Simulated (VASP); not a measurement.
Na: single point with BLYP

Crystal: Na.

```
CELL_PARAMETERS angstrom
5.87051 0.00000 0.00000
-2.93526 5.08401 0.00000
0.00000 0.00000 3.48793
ATOMIC_POSITIONS crystal
Na 0.00000 0.00000 0.00000
Na 0.33333 0.66667 0.50000
Na 0.66667 0.33333 0.50000
```

This isn't the form of Na at room conditions, which is bcc.

```yaml
Program: VASP 6.6.1
Task: single point
Functional: BLYP
Potentials_or_basis: VASP PAW PBE potentials, release 64 (Na_pv)
Cutoff: 520 eV
k_mesh: 7 × 7 × 10
Occupations: fermi-dirac, width 0.1 eV
Spin: no spin polarisation
Dipole_correction: no
Further_INCAR_settings: ALGO = Normal; EDIFF = 1e-07; NBANDS = 18
```

```json
{"Pressure": "0.7 GPa", "Band gap on the k mesh": "zero (an odd number of electrons rules out a gap without spin polarisation)"}
```

Stress tensor (GPa, compression positive):
```
0.61 0.00 0.00
0.00 0.61 0.00
0.00 0.00 0.78
```

Levels at points of the mesh, in eV from the Fermi level:
```
           k point  band 8  band 9  band 10  band 11  band 12  band 13
(0.00, 0.00, 0.00)  -25.24  -25.23    -3.45     2.05     2.05     2.06
(0.00, 0.00, 0.50)  -25.24  -25.24    -0.38    -0.29     4.65     4.65
```

It took 50 s on 1 thread of Intel Xeon 8481C, with other jobs on the host, peak memory 0.25 GiB.

Caveat: the PAW data sets were made with another functional, which shifts forces and pressure a little.
